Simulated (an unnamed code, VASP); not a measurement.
# One calculation of O, two programs

```
O
1.0
     7.77498    0.00000    0.00000
     0.00000    7.77498    0.00000
     0.00000    0.00000    7.77498
O
20
Direct
  0.73072 0.57136 0.67238
  0.80510 0.49730 0.55805
  0.30033 0.00638 0.41782
  0.34323 0.89830 0.31464
  0.99858 0.32349 0.89764
  0.02521 0.17054 0.88799
  0.07856 0.74448 0.98680
  0.06939 0.73557 0.83223
  0.25259 0.40209 0.57675
  0.39753 0.39426 0.52146
  0.43727 0.12591 0.86802
  0.39391 0.97810 0.85030
  0.70145 0.99436 0.57452
  0.85039 0.95134 0.56774
  0.37381 0.48738 0.10890
  0.41715 0.51921 0.96320
  0.72725 0.74305 0.20688
  0.69337 0.82221 0.07775
  0.65727 0.23076 0.21827
  0.80517 0.19106 0.24324
```

Alike in both runs: functional r2SCAN; dispersion D3(BJ); k mesh 1 × 1 × 1; occupations fermi-dirac, width 0.05 eV; collinear spin.

The unnamed code relaxed the structure, and its values are those at the end. VASP's run is a single point on that final structure, the one shown.

|  | VASP | unnamed code |
| --- | --- | --- |
| version | VASP 6.6.1 | unnamed code |
| potentials or method | VASP PAW PBE potentials, release 64 (O_h) | scalar-relativistic, plane waves, PAW |
| plane-wave cutoff (eV) | 1100 | 500 |
| valence electrons in the cell | 120 | 120 |

VASP gave:

| Quantity | Value |
| --- | --- |
| rms of the force components (eV/Å) | 0.052 |
| net moment per atom (μB) | 1.00 |
| size of the moment on the site where the two differ most (μB) | 0.65 |

Estimate the unnamed code's values.

rms of the force components (eV/Å): 0.074; net moment per atom (μB): 1.00; size of the moment on the site where the two differ most (μB): 0.57.

VASP's potentials were made for PBE, not for r2SCAN. Site moments also hang on the region over which each program counts them. The unnamed code's warnings: dispersion damping borrowed.

Time and hardware:

- unnamed code: 6.4 min of wall time on 2 threads of an Arm Neoverse V1, started by `dft run input.yaml --threads 2 --pin off --max-ram 5120MiB --backend cpu --events-out ev --progress --plain --runs-dir out`.

Each time is that of a single run on a shared host, so it is rough. The unnamed code's time covers its whole relaxation, of 13 steps. The unnamed code was a development build.
